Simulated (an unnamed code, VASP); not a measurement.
**Two plane-wave programs on KNi2**

INCAR

```
SYSTEM = KNi2
PREC     = Accurate       ! precision mode
ENCUT    = 520            ! plane-wave cutoff, eV
EDIFF    = 1E-6           ! SCF threshold, eV
ISMEAR   = 0              ! smearing method
SIGMA    = 0.1            ! smearing width, eV
LREAL    = .FALSE.        ! projectors in reciprocal space
LASPH    = .TRUE.         ! aspherical terms in the spheres
NELM     = 150            ! most SCF steps
ALGO     = Normal         ! electronic algorithm
ISIF     = 2              ! what is computed and relaxed
LWAVE    = .FALSE.        ! write WAVECAR
LCHARG   = .FALSE.        ! write CHGCAR
ISPIN    = 2              ! spin polarisation
MAGMOM   = 0 2 2          ! initial moments
LORBIT   = 11             ! projections on sites
LMAXMIX  = 4              ! l up to which the mixer works
GGA      = PE             ! functional
NBANDS   = 26             ! bands
```

The input KPOINTS:

```
Automatic mesh
0
G
  6 6 4
  0 0 0
```

POSCAR

```
KNi2
1.0
    3.6677300100      0.0000000000      0.0000000000
   -1.8338650100      3.1763473600      0.0000000000
    0.0000000000      0.0000000000      4.2517448500
K Ni
1 2
Direct
    0.0000000000      0.0000000000      0.0000000000
    0.3333333300      0.6666666700      0.5000000000
    0.6666666700      0.3333333300      0.5000000000
```

Input for the unnamed code:

```yaml
crystal:
  lattice:
    - [3.66773001, 0.0, 0.0]
    - [-1.83386501, 3.17634736, 0.0]
    - [0.0, 0.0, 4.25174485]
  atoms:
    - { symbol: K, position: [0.0, 0.0, 0.0] }
    - { symbol: Ni, position: [0.33333333, 0.66666667, 0.5], spin: 2.0 }
    - { symbol: Ni, position: [0.66666667, 0.33333333, 0.5], spin: 2.0 }
basis:
  ecutwfc: 420
kpoints:
  mp_grid: { grid: [6, 6, 4] }
hamiltonian:
  xc: pbe
scf:
  occupations: { method: gaussian, width: 0.1 }
  lower_state_search: "off"
output:
  forces: true
  stress: true
  eigenvalues: true
  populations: true
magnetization:
  spin_polarized: true
```

Change from the starting cell: species swapped into the ErB2 type (P6/mmm, No. 191).

Alike in both runs: task single point; functional PBE; k mesh 6 × 6 × 4; occupations gaussian, width 0.1 eV; collinear spin.

|  | VASP | unnamed code |
| --- | --- | --- |
| version | VASP 6.6.1 | unnamed code |
| potentials or method | VASP PAW PBE potentials, release 64 (K_sv, Ni) | scalar-relativistic, plane waves, PAW |
| plane-wave cutoff (eV) | 520 | 420 |
| valence electrons in the cell | 29 | 45 |

```csv
,VASP,unnamed code,unnamed code less VASP
gap on the k mesh at the Fermi level (eV),none,none,-
pressure (GPa),21.9,21.9,+0.04
"traceless stress, the component that is largest in VASP (GPa)",0.40,0.40,-0.005
net moment per atom (μB),0.27,0.27,+0.006
size of the moment on the site where the two differ most (μB),0.43,0.46,+0.027
```

Site moments also hang on the region over which each program counts them. A gap of «none» marks a metal or a gap that the smearing closes. VASP's potentials hold 29 valence electrons a cell and the unnamed code's 45, so a difference there can come from the potentials and not from the codes.

The k mesh is coarse, so the values compare programs but aren't converged.

Time and hardware:

|  | unnamed code | VASP |
| --- | --- | --- |
| wall time | 5.3 s | not given |
| run on | 1 thread | 1 core |
| processor | Intel Xeon Platinum 8259CL (Skylake/Cascade Lake) | Intel Xeon Platinum 8259CL (Skylake/Cascade Lake) |
| launch command | `dft run input.yaml --threads 1 --pin off --max-ram 2048MiB --backend cpu --events-out ev --progress --plain --runs-dir out` | `mpirun -np 1 vasp_std > vasp.out` |

Each run was timed once on a host shared with other jobs, which can slow it. A time includes anything else that the run computed. The unnamed code was a development build.
